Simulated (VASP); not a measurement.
# SiC (P6_3mc) in VASP: a series of runs, part 2 of 2

VASP 6.6.1. Earlier steps stand in the parts before.

### Step 3. Relaxation of cell and atoms, LDA

INCAR reads:

```
SYSTEM = SiC
  PREC = Accurate
  ENCUT = 600
  EDIFF = 1E-7
  ISMEAR = 0
  SIGMA = 0.02
  LREAL = .FALSE.
  LASPH = .TRUE.
  NELM = 120
  ALGO = Normal
  ISIF = 3
  LWAVE = .FALSE.
  LCHARG = .FALSE.
  IBRION = 2
  NSW = 100
  EDIFFG = -0.005
  GGA_COMPAT = .FALSE.
  NELMIN = 4
```

KPOINTS reads:

```
Automatic mesh
0
G
  12 12 6
  0 0 0
```

POSCAR reads:

```
SiC
1.0
    3.0564833550      0.0000000000      0.0000000000
   -1.5282416775      2.6469922317      0.0000000000
    0.0000000000      0.0000000000      5.0147147883
Si C
2 2
Direct
    0.3333333333      0.6666666667      0.0045635239
    0.6666666667      0.3333333333      0.5045635239
    0.3333333333      0.6666666667      0.3804364761
    0.6666666667      0.3333333333      0.8804364761
```

Potentials or basis: VASP PAW LDA potentials, release 64 (Si, C).

Command:

```
$ cat potpaw_LDA.64/Si/POTCAR potpaw_LDA.64/C/POTCAR > POTCAR
$ mpirun -np 1 vasp_std > vasp.out
```

OUTCAR:

```text
SYSTEM = SiC
   PREC = Accurate
   ENCUT = 600
   EDIFF = 1E-7
   ISMEAR = 0
   LREAL = .FALSE.
   LASPH = .TRUE.
   NELM = 120
   ISIF = 3
   IBRION = 2
   NSW = 100
   EDIFFG = -0.005
   NELMIN = 4

 ion  position               nearest neighbor table
   1  0.333  0.667  0.005-   4 1.87   4 1.87   4 1.87   3 1.88   2 3.07   2 3.07   2 3.07   2 3.07
                             2 3.07   2 3.07
   2  0.667  0.333  0.505-   3 1.87   3 1.87   3 1.87   4 1.88   1 3.07   1 3.07   1 3.07   1 3.07
                             1 3.07   1 3.07
   3  0.333  0.667  0.380-   2 1.87   2 1.87   2 1.87   1 1.88
   4  0.667  0.333  0.880-   1 1.87   1 1.87   1 1.87   2 1.88

  LATTYP: Found a hexagonal cell.
 ALAT       =     3.0564833550
 C/A-ratio  =     1.6406812032

  Lattice vectors:

 A1 = (   3.0564833550,   0.0000000000,   0.0000000000)
 A2 = (  -1.5282416775,   2.6469922317,   0.0000000000)
 A3 = (   0.0000000000,   0.0000000000,   5.0147147883)

Analysis of symmetry for initial positions (statically):
=====================================================================
 Subroutine PRICEL returns:
 Original cell was already a primitive cell.

 Routine SETGRP: Setting up the symmetry group for a
 hexagonal supercell.

 Subroutine GETGRP returns: Found 12 space group operations
 (whereof  6 operations were pure point group operations)
 out of a pool of 24 trial point group operations.

The static configuration has the point symmetry C_3v.
 The point group associated with its full space group is C_6v.

Analysis of symmetry for dynamics (positions and initial velocities):
=====================================================================
 Subroutine PRICEL returns:
 Original cell was already a primitive cell.

 Routine SETGRP: Setting up the symmetry group for a
 hexagonal supercell.

 Subroutine GETGRP returns: Found 12 space group operations
 (whereof  6 operations were pure point group operations)
 out of a pool of 24 trial point group operations.

The dynamic configuration has the point symmetry C_3v.
 The point group associated with its full space group is C_6v.

 Subroutine INISYM returns: Found 12 space group operations
 (whereof  6 operations are pure point group operations),
 and found     1 'primitive' translations

----------------------------------------------------------------------------------------

                                     Primitive cell

  volume of cell :      40.5715

  direct lattice vectors                    reciprocal lattice vectors
     3.056483355  0.000000000  0.000000000     0.327173383  0.188893641  0.000000000
    -1.528241678  2.646992232  0.000000000     0.000000000  0.377787282  0.000000000
     0.000000000  0.000000000  5.014714788     0.000000000  0.000000000  0.199413136

  length of vectors
     3.056483355  3.056483355  5.014714788     0.377787282  0.377787282  0.199413136

  position of ions in fractional coordinates (direct lattice)
     0.333333333  0.666666667  0.004563524
     0.666666667  0.333333333  0.504563524
     0.333333333  0.666666667  0.380436476
     0.666666667  0.333333333  0.880436476

  ion indices of the primitive-cell ions
   primitive index   ion index
                 1           1
                 2           2
[... 65 lines left out ...]
   PREC   = accura    normal or accurate (medium, high low for compatibility)
   ISTART =      0    job   : 0-new  1-cont  2-samecut
   ICHARG =      2    charge: 1-file 2-atom 10-const
   ISPIN  =      1    spin polarized calculation?
   LNONCOLLINEAR =      F non collinear calculations
   LSORBIT =      F    spin-orbit coupling
   LASPH  =      T    aspherical Exc in radial PAW
   ENCUT  =  600.0 eV  44.10 Ry    6.64 a.u.   6.10  6.10 10.02*2*pi/ulx,y,z
   NELM   =    120;   NELMIN=  4; NELMDL= -5     # of ELM steps
   EDIFF  = 0.1E-06   stopping-criterion for ELM
   LREAL  =      F    real-space projection
   EDIFFG = -.5E-02   stopping-criterion for IOM
   NSW    =    100    number of steps for IOM
   IBRION =      2    ionic relax: 0-MD 1-quasi-New 2-CG
   NFREE  =      1    steps in history (QN), initial steepest desc. (CG)
   ISIF   =      3    stress and relaxation
   ISYM   =      2    0-nonsym 1-usesym 2-fastsym
   POTIM  = 0.5000    time-step for ionic-motion
   TEBEG  =    0.0;   TEEND  =   0.0 temperature during run
   PSTRESS=    0.0 pullay stress
   NELECT =      16.0000    total number of electrons
   NUPDOWN=      -1.0000    fix difference up-down
   EMIN   =  10.00;   EMAX   =-10.00  energy-range for DOS
   EFERMI =   0.00;   METHOD = LEGACY
   ISMEAR =     0;   SIGMA  =   0.02  broadening in eV -4-tet -1-fermi 0-gaus
   EFERMI_NEDOS =   21; number of points for ismear=-14 and -15
   IALGO  =     38    algorithm
   IMIX   =      4    mixing-type and parameters
     AMIX     =   0.40;   BMIX     =  1.00
     AMIX_MAG =   1.60;   BMIX_MAG =  1.00
  volume/ion in A,a.u.               =      10.14        68.45
  Fermi-wavevector in a.u.,A,eV,Ry     =   1.200534  2.268681 19.609835  1.441282
  Thomas-Fermi vector in A             =   2.336367
   LORBIT       =      0    0 simple, 1 ext, 2 COOP (PROOUT), +10 PAW based schemes
   GGA     = CA    functional components
   LHFCALC =     F    Hartree Fock is set to
   AEXX    =    0.0000 exact exchange contribution
   IVDW    =     0    specifies the selected vdW correction
   LEPSILON=     F    determine dielectric tensor
   LRPA    =     F    only Hartree local field effects (RPA)
 conjugate gradient relaxation of ions
 non-spin polarized calculation
 Gauss-broadening in eV      SIGMA  =   0.02
  energy-cutoff  :      600.00
  volume of cell :       40.57
 maximum number of plane-waves:      1377
   NGX = 13   NGY = 13   NGZ = 21

--------------------------------------- Ionic step        1  -------------------------------------------

 number of electron      15.9999998 magnetization

 Free energy of the ion-electron system (eV)
  ---------------------------------------------------
  ext. energy  EPLUGINS =         0.00000000
  ---------------------------------------------------
  free energy    TOTEN  =       -33.28015200 eV

  energy without entropy =      -33.28015200  energy(sigma->0) =      -33.28015200

------------------------ aborting loop because EDIFF is reached ----------------------------------------

  FORCE on cell =-STRESS in cart. coord.  units (eV):
  Direction    XX          YY          ZZ          XY          YZ          ZX
  --------------------------------------------------------------------------------------
  -------------------------------------------------------------------------------------
  Total        0.0623882      0.0623882      0.0980179      0.0000000      0.0000000      0.0000000
  in kB        2.4637251      2.4637251      3.8707511      0.0000000      0.0000000      0.0000000
  external PRESSURE =       2.9327338 kB  Pullay stress =       0.0000000 kB
[... 63 lines left out ...]
--------------------------------------- Ionic step        3  -------------------------------------------

 number of electron      15.9999998 magnetization

 Free energy of the ion-electron system (eV)
  ---------------------------------------------------
  ext. energy  EPLUGINS =         0.00000000
  ---------------------------------------------------
  free energy    TOTEN  =       -33.28020341 eV

  energy without entropy =      -33.28020341  energy(sigma->0) =      -33.28020341

 E-fermi :   8.5483     XC(G=0): -11.6278

 val. band max:        8.4195165518   @ k =   0.0000   0.0000   0.0000
 cond. band min:      10.5397824122   @ k =   0.3333   0.3333   0.0000
 fundamental gap:      2.1202658604
 Fermi energy:         8.5483080958

 k-point     1 :       0.0000    0.0000    0.0000
  band No.  band energies     occupation
      1      -7.2033      2.00000
      2      -3.5178      2.00000
      3      -0.4001      2.00000
      4       7.0949      2.00000
      5       7.0949      2.00000
      6       8.3066      2.00000
      7       8.4195      2.00000
      8       8.4195      2.00000
      9      13.3345      0.00000
     10      14.8318      0.00000
     11      15.0807      0.00000
     12      15.0807      0.00000
[... 331 lines left out ...]
 k-point    24 :       0.3333    0.0000    0.1667
  band No.  band energies     occupation
      1      -5.1858      2.00000
      2      -2.5358      2.00000
      3       1.0515      2.00000
      4       2.6883      2.00000
      5       3.6442      2.00000
      6       5.5352      2.00000
      7       6.7943      2.00000
      8       7.3084      2.00000
      9      11.7580      0.00000
     10      12.8664      0.00000
     11      15.2709      0.00000
     12      16.2496      0.00000

 [... further k-points ...]

------------------------ aborting loop because EDIFF is reached ----------------------------------------

  FORCE on cell =-STRESS in cart. coord.  units (eV):
  Direction    XX          YY          ZZ          XY          YZ          ZX
  --------------------------------------------------------------------------------------
  -------------------------------------------------------------------------------------
  Total       -0.0060684     -0.0060684      0.0059092      0.0000000      0.0000000      0.0000000
  in kB       -0.2393279     -0.2393279      0.2330503      0.0000000      0.0000000      0.0000000
  external PRESSURE =      -0.0818685 kB  Pullay stress =       0.0000000 kB
[... 19 lines left out ...]
  FREE ENERGIE OF THE ION-ELECTRON SYSTEM (eV)
  ---------------------------------------------------
  free  energy   TOTEN  =       -33.2802034074 eV

  energy  without entropy=      -33.2802034074  energy(sigma->0) =      -33.28020341

 reached required accuracy - stopping structural energy minimisation
```

OSZICAR:

```text
N       E                     dE             d eps       ncg     rms          rms(c)
DAV:   1     0.389851247223E+02    0.38985E+02   -0.83161E+03  1824   0.135E+03
DAV:   2    -0.340964509164E+02   -0.73082E+02   -0.66803E+02  2636   0.198E+02
DAV:   3    -0.374437240133E+02   -0.33473E+01   -0.33286E+01  2388   0.434E+01
DAV:   4    -0.374848829438E+02   -0.41159E-01   -0.41129E-01  2260   0.571E+00
[... 19 lines left out ...]
DAV:   1    -0.332802277677E+02   -0.81532E-04   -0.95466E-04  2156   0.278E-01    0.363E-02
DAV:   2    -0.332802088661E+02    0.18902E-04   -0.37043E-05  2200   0.485E-02    0.181E-02
DAV:   3    -0.332802039526E+02    0.49135E-05   -0.10297E-05  2176   0.225E-02    0.358E-03
DAV:   4    -0.332802034635E+02    0.48911E-06   -0.11002E-06  2220   0.722E-03    0.135E-03
DAV:   5    -0.332802034074E+02    0.56086E-07   -0.96081E-08  1128   0.235E-03
   3 F= -.33280203E+02 E0= -.33280203E+02  d E =-.514031E-04
```

CONTCAR:

```text
SiC
   1.00000000000000
     3.0576022526496827    0.0000000000000000    0.0000000000000000
    -1.5288011263248413    2.6479612254888880    0.0000000000000000
     0.0000000000000000    0.0000000000000000    5.0175989363921412
  Si              C
     2     2
Direct
     0.3333333332999970    0.6666666667000030    0.0045794182691203
     0.6666666667000030    0.3333333332999970    0.5045794182691203
     0.3333333332999970    0.6666666667000030    0.3804205817308848
     0.6666666667000030    0.3333333332999970    0.8804205817308848

  0.00000000E+00  0.00000000E+00  0.00000000E+00
  0.00000000E+00  0.00000000E+00  0.00000000E+00
  0.00000000E+00  0.00000000E+00  0.00000000E+00
  0.00000000E+00  0.00000000E+00  0.00000000E+00
```

Run time: 40 s. Hardware: 1 thread of Intel Xeon 8481C, shared host; peak memory 0.16 GiB.

What came out:

```yaml
Free_energy: -33.2802 eV
Relaxed_volume: 10.16 Å³/atom
Relaxed_cell: a = 3.058 Å, b = 3.058 Å, c = 5.018 Å, α = 90.00°, β = 90.00°, γ = 120.00°
Space_group_after_relaxing_to_0.1_Å: P6_3mc (No. 186)
Energy_gained_by_relaxing: 0.0 meV/atom
Ionic_steps: 3
Pressure_after_relaxing: 0.0 GPa
Band_gap_on_the_k_mesh: 2.12 eV (least direct gap 3.91 eV)
```

Forces in eV/Å, atoms in the order of the input:
```
Si   0.000  0.000  0.002
Si   0.000  0.000  0.002
C    0.000  0.000 -0.002
C    0.000  0.000 -0.002
```

Final structure:
```
CELL_PARAMETERS angstrom
3.05760 0.00000 0.00000
-1.52880 2.64796 0.00000
0.00000 0.00000 5.01760
ATOMIC_POSITIONS crystal
Si 0.33333 0.66667 0.00458
Si 0.66667 0.33333 0.50458
C 0.33333 0.66667 0.38042
C 0.66667 0.33333 0.88042
```

A k mesh can miss the band edges. A hybrid or GW would open this gap; LDA tends to underestimate it.

### Step 4. Relaxation of cell and atoms, LDA

This run uses another cell than the first one, of 10.34 Å³/atom.

INCAR reads:

```
ALGO = Normal
EDIFF = 1E-7
EDIFFG = -0.05
ENCUT = 600
GGA_COMPAT = F
IBRION = 2
ISIF = 3
ISMEAR = 0
LASPH = T
LCHARG = F
LREAL = F
LWAVE = F
NELM = 120
NELMIN = 4
NSW = 100
PREC = Accurate
SIGMA = 0.1
```

KPOINTS reads:

```
k-points
0
Gamma
  9 9 4
```

POSCAR reads:

```
SiC
1.0
    3.0759982064      0.0000000000      0.0000000000
   -1.5379991032      2.6638925888      0.0000000000
    0.0000000000      0.0000000000      5.0480000000
Si C
2 2
Direct
    0.3333333333      0.6666666667      0.0000000000
    0.6666666667      0.3333333333      0.5000000000
    0.3333333333      0.6666666667      0.3850000000
    0.6666666667      0.3333333333      0.8850000000
```

Command:

```
$ cat potpaw_LDA.64/Si/POTCAR potpaw_LDA.64/C/POTCAR > POTCAR
$ mpirun -np 1 vasp_std > vasp.out
```

Run time: 55 s. Hardware: 1 thread of Intel Xeon 8481C, shared host; peak memory 0.16 GiB.

It converged, with:

```yaml
Free_energy: -33.2812 eV
Relaxed_volume: 10.15 Å³/atom
Relaxed_cell: a = 3.055 Å, b = 3.055 Å, c = 5.021 Å, α = 90.00°, β = 90.00°, γ = 120.00°
Space_group_after_relaxing_to_0.1_Å: P6_3mc (No. 186)
Energy_gained_by_relaxing: 11.1 meV/atom
Ionic_steps: 5
Pressure_after_relaxing: 0.2 GPa
Largest_force_after_relaxing: 0.013 eV/Å
Band_gap_on_the_k_mesh: 2.10 eV (least direct gap 3.95 eV)
```

Forces in eV/Å, atoms in the order of the input:
```
Si   0.000  0.000 -0.013
Si   0.000  0.000 -0.013
C    0.000  0.000  0.013
C    0.000  0.000  0.013
```

Stress tensor (GPa, compression positive):
```
 0.35  0.00  0.00
 0.00  0.35  0.00
 0.00  0.00 -0.19
```

Step by step:
```csv
step,energy change (eV),largest force (eV/Å),pressure (GPa),volume (Å³)
1,0.0000,0.7330,-3.74,41.36
2,-0.0072,0.6674,4.26,39.93
3,-0.0418,0.0782,0.20,40.58
4,-0.0418,0.0625,0.29,40.57
5,-0.0444,0.0131,0.17,40.59
```

Final structure:
```yaml
crystal:
  lattice:
    - [3.05549, 0.00000, 0.00000]
    - [-1.52774, 2.64613, 0.00000]
    - [0.00000, 0.00000, 5.02052]
  atoms:
    - { symbol: Si, position: [0.33333, 0.66667, 0.00473] }
    - { symbol: Si, position: [0.66667, 0.33333, 0.50473] }
    - { symbol: C, position: [0.33333, 0.66667, 0.38027] }
    - { symbol: C, position: [0.66667, 0.33333, 0.88027] }
```

Levels at points of the mesh, in eV from the valence-band top:
| k point | band 5 | band 6 | band 7 | band 8 | band 9 | band 10 | band 11 | band 12 |
| --- | --- | --- | --- | --- | --- | --- | --- | --- |
| (0.00, 0.00, 0.00) | -1.32 | -0.13 | 0.00 | 0.00 | 4.94 | 6.39 | 6.67 | 6.67 |
| (0.00, 0.00, 0.50) | -0.71 | -0.71 | -0.71 | -0.71 | 6.01 | 6.01 | 7.35 | 7.35 |

A k mesh can miss the band edges. Zero-point motion and thermal expansion aren't in these numbers.

### Step 5. Single point, LDA

INCAR reads:

```
SYSTEM = SiC
PREC = Accurate ; ENCUT = 600
EDIFF = 1E-6 ; ISMEAR = 0
SIGMA = 0.1 ; LREAL = .FALSE.
LASPH = .TRUE. ; NELM = 120
ALGO = Normal ; ISIF = 2
LWAVE = .FALSE. ; LCHARG = .TRUE.
LELF = .TRUE. ; LVHAR = .TRUE.
NBANDS = 16 ; GGA_COMPAT = .FALSE.
```

KPOINTS reads:

```
Automatic mesh
0
G
  9 9 4
  0 0 0
```

POSCAR reads:

```
SiC
1.0
    3.0564833550      0.0000000000      0.0000000000
   -1.5282416775      2.6469922317      0.0000000000
    0.0000000000      0.0000000000      5.0147147883
Si C
2 2
Direct
    0.3333333333      0.6666666667      0.0045635239
    0.6666666667      0.3333333333      0.5045635239
    0.3333333333      0.6666666667      0.3804364761
    0.6666666667      0.3333333333      0.8804364761
```

Command:

```
$ cat potpaw_LDA.64/Si/POTCAR potpaw_LDA.64/C/POTCAR > POTCAR
$ mpirun -np 1 vasp_std > vasp.out
```

Wall time 12 s (1 thread of Intel Xeon 8481C, shared host); peak memory 0.15 GiB.

Results (log left out):

| Item | Value |
| --- | --- |
| Free energy | -33.2802 eV |
| Pressure | 0.3 GPa |
| Band gap on the k mesh | 2.12 eV (least direct gap 3.95 eV) |

Stress tensor (GPa, compression positive):
```
0.23 0.00 0.00
0.00 0.23 0.00
0.00 0.00 0.36
```

Levels at points of the mesh, in eV from the valence-band top:
```
           k point  band 6  band 7  band 8  band 9  band 10  band 11
(0.00, 0.00, 0.00)   -0.11    0.00    0.00    4.92     6.43     6.67
(0.00, 0.00, 0.50)   -0.72   -0.72   -0.72    6.00     6.00     7.35
```

### Step 6. The runs side by side

```csv
task,cell,k mesh,smearing,gap on the mesh (eV),pressure (GPa),relaxed volume (Å³/atom)
single point,"a = 3.056, b = 3.056, c = 5.016 Å, angles 90.0, 90.0, 120.0°, 4 atoms, atomic positions A",12 × 12 × 6,gaussian 0.02 eV,2.11,0.3,-
relaxation of cell and atoms,"relaxed from a = 3.056, b = 3.056, c = 5.015 Å, angles 90.0, 90.0, 120.0°, 4 atoms, atomic positions A",12 × 12 × 6,gaussian 0.02 eV,2.12,0.0,10.16
relaxation of cell and atoms,"relaxed from a = 3.076, b = 3.076, c = 5.048 Å, angles 90.0, 90.0, 120.0°, 4 atoms, atomic positions B",9 × 9 × 4,gaussian 0.1 eV,2.10,0.2,10.15
single point,"a = 3.056, b = 3.056, c = 5.015 Å, angles 90.0, 90.0, 120.0°, 4 atoms, atomic positions A",9 × 9 × 4,gaussian 0.1 eV,2.12,0.3,-
```

Alike in all rows: level LDA; potentials or basis VASP PAW LDA potentials, release 64 (Si, C); no spin polarisation; cutoff (eV) 600.

Absolute energies hang on the potentials; compare differences alone.
